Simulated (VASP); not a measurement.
Input of a VASP 6.6.1 run:

INCAR

```
PREC = Accurate ; ENCUT = 520
EDIFF = 1E-6 ; ISMEAR = 0
SIGMA = 0.1 ; LREAL = False
LASPH = True ; NELM = 100
ALGO = Normal ; ISIF = 2
LWAVE = False ; LCHARG = False
GGA = PE ; NBANDS = 22
```

KPOINTS

```
Automatic mesh
0
Gamma
  10 8 14
```

The input POSCAR:

```
PC2
1.0
    3.7472970455      0.0000000000      0.0000000000
    0.0000000000      4.5757685974      0.0000000000
    0.0000000000      0.0000000000      2.8441706540
P C
2 4
Direct
    0.0000000000      0.0000000000      0.0000000000
    0.5000000000      0.5000000000      0.5000000000
    0.1493331761      0.4067112891      0.0000000000
    0.8506668239      0.5932887109      0.0000000000
    0.6493331761      0.0932887109      0.5000000000
    0.3506668239      0.9067112891      0.5000000000
```

Potentials or basis: VASP PAW PBE potentials, release 64 (P, C).

Command:

```console
$ cat potpaw_PBE.64/P/POTCAR potpaw_PBE.64/C/POTCAR > POTCAR
$ mpirun -np 1 vasp_std > vasp.out
```

**Question.** Estimate the band gap on the k mesh.

**Answer.** Zero (bands 13 and 14 overlap by 5.92 eV).

**Question.** Estimate the pressure.

**Answer.** -0.2 GPa.

**Question.** Predict the largest force.

**Answer.** 0.076 eV/Å.

Stress tensor (GPa, compression positive):
```
-0.04  0.00  0.00
 0.00 -0.16  0.00
 0.00  0.00 -0.35
```

The PBE single point behind this (6 atoms in its input) took 2.4 min (wall time) on one MPI rank of Intel Xeon Platinum 8375C (Ice Lake). The host was shared with other jobs.
